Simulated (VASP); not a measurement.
Set up this calculation in VASP 6.6.1, as the native input.

* Task: single point
* Functional: PBE
* Potentials or basis: VASP PAW PBE potentials, release 64 (Si)
* Cutoff: 520 eV
* k mesh: 6 × 6 × 6
* Occupations: gaussian, width 0.05 eV
* Spin: no spin polarisation
* Dipole correction: no
* Further INCAR settings: ALGO = Normal; EDIFF = 1e-07; NBANDS = 26

The structure of Si lies in POSCAR:

```
Si
1.0
    5.4309400000      0.0000000000      0.0000000000
    0.0000000000     -5.4309400000      0.0000000000
    0.0000000000      0.0000000000     -5.4309400000
Si
8
Direct
    0.5000000000      0.0000000000      0.0165717169
    0.0000000000      0.5000000000      0.0000000000
    0.0000000000      0.0000000000      0.5000000000
    0.5000000000      0.5000000000      0.5000000000
    0.7500000000      0.7500000000      0.7500000000
    0.2500000000      0.2500000000      0.7500000000
    0.2500000000      0.7500000000      0.2500000000
    0.7500000000      0.2500000000      0.2500000000
```

This cell differs from its parent crystal: atom 1 (Si) moved -0.090 Å along Cartesian [0 0 1].

The input as run:

INCAR

```
SYSTEM = Si
PREC = Accurate
ENCUT = 520
EDIFF = 1E-7
ISMEAR = 0
SIGMA = 0.05
LREAL = .False.
LASPH = .True.
NELM = 80
ALGO = Normal
ISIF = 2
LWAVE = .False.
LCHARG = .False.
GGA = PE
NBANDS = 26
```

KPOINTS

```
Automatic mesh
0
Gamma
  6 6 6
  0 0 0
```

Potentials or basis: VASP PAW PBE potentials, release 64 (Si).

Command:

```console
$ cat potpaw_PBE.64/Si/POTCAR > POTCAR
$ mpirun -np 1 vasp_std > vasp.out
```

It gave:

* Pressure: 2.0 GPa
* Largest force: 1.227 eV/Å
* Band gap on the k mesh: 0.45 eV

Caveat: the cell differs from its parent crystal (atom 1 (Si) moved -0.090 Å along Cartesian [0 0 1]); forces of over 1 eV/Å act on the atoms, so gaps and moduli don't describe the material at rest.

Run time: 73 s on 1 thread of Intel(R) Xeon(R) 6975P-C (Granite Rapids), on a shared host, peak memory 0.31 GiB.
